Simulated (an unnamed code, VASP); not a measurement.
**Ga2PN: VASP beside the unnamed code**

INCAR

```
PREC = Accurate
ENCUT = 520
EDIFF = 1E-7
ISMEAR = 0
SIGMA = 0.2
LREAL = F
LASPH = T
NELM = 80
ALGO = Normal
ISIF = 2
LWAVE = F
LCHARG = T
GGA = PE
LELF = T
LVHAR = T
NBANDS = 46
```

File KPOINTS:

```
regular mesh
0
Gamma
  6 4 4
```

POSCAR

```
Ga2PN
1.0
    1.6096596670     -2.7880123260      0.0000000000
   -4.8289790008     -2.7880123261      0.0000000000
    0.0000000000      0.0000000000     -6.0235027318
Ga P N
4 2 2
Direct
    1.0000000000      0.6666666667      0.2131611803
    0.5000000000      0.1666666667      0.2131611803
    1.0000000000      0.6666666667      0.7868388197
    0.5000000000      0.1666666667      0.7868388197
    0.5000000000      0.8333333333      0.5000000000
    1.0000000000      0.3333333333      0.5000000000
    0.5000000000      0.5000000000      0.0000000000
    0.0000000000      0.0000000000      0.0000000000
```

Input for the unnamed code:

```yaml
crystal:
  lattice:
    - [1.609659667, -2.788012326, 0.0]
    - [-4.8289790008, -2.7880123261, 0.0]
    - [0.0, 0.0, -6.0235027318]
  atoms:
    - { symbol: Ga, position: [1.0, 0.6666666667, 0.2131611803] }
    - { symbol: Ga, position: [0.5, 0.1666666667, 0.2131611803] }
    - { symbol: Ga, position: [1.0, 0.6666666667, 0.7868388197] }
    - { symbol: Ga, position: [0.5, 0.1666666667, 0.7868388197] }
    - { symbol: P, position: [0.5, 0.8333333333, 0.5] }
    - { symbol: P, position: [1.0, 0.3333333333, 0.5] }
    - { symbol: "N", position: [0.5, 0.5, 0.0] }
    - { symbol: "N", position: [0.0, 0.0, 0.0] }
basis:
  ecutwfc: 420
kpoints:
  mp_grid: { grid: [6, 4, 4] }
hamiltonian:
  xc: pbe
scf:
  occupations: { method: gaussian, width: 0.2 }
  lower_state_search: "off"
output:
  forces: true
  stress: true
  eigenvalues: true
```

Alike in both runs: task single point; functional PBE; k mesh 6 × 4 × 4; occupations gaussian, width 0.2 eV; no spin polarisation.

|  | VASP | unnamed code |
| --- | --- | --- |
| version | VASP 6.6.1 | unnamed code |
| potentials or method | VASP PAW PBE potentials, release 64 (Ga_d, P, N), cutoff 520 eV | scalar-relativistic, plane waves, PAW |
| valence electrons in the cell | 72 | 72 |

VASP gave:

* gap on the k mesh at the Fermi level (eV): none
* pressure (GPa): 0.4
* traceless stress, the component that is largest in VASP (GPa): 0.38
* rms of the force components (eV/Å): 0.015

Task: Which values does the unnamed code return?

Result: gap on the k mesh at the Fermi level (eV): none; pressure (GPa): 0.2; traceless stress, the component that is largest in VASP (GPa): 0.39; rms of the force components (eV/Å): 0.004.

Atom by atom the forces differ by 0.013 eV/Å (rms over components). A gap of «none» marks a metal or a gap that the smearing closes.

How long it took:

- unnamed code: 26 s of wall time on 1 thread of an Intel Xeon at 2.5 GHz (Skylake/Cascade Lake), started by `dft run input.yaml --threads 1 --pin off --max-ram 2560MiB --backend cpu --events-out ev --progress --plain --runs-dir out`.

Each run was timed once on a host shared with other jobs, which can slow it. A time includes anything else that the run computed. The unnamed code was a development build. These times show the scale of the cost.
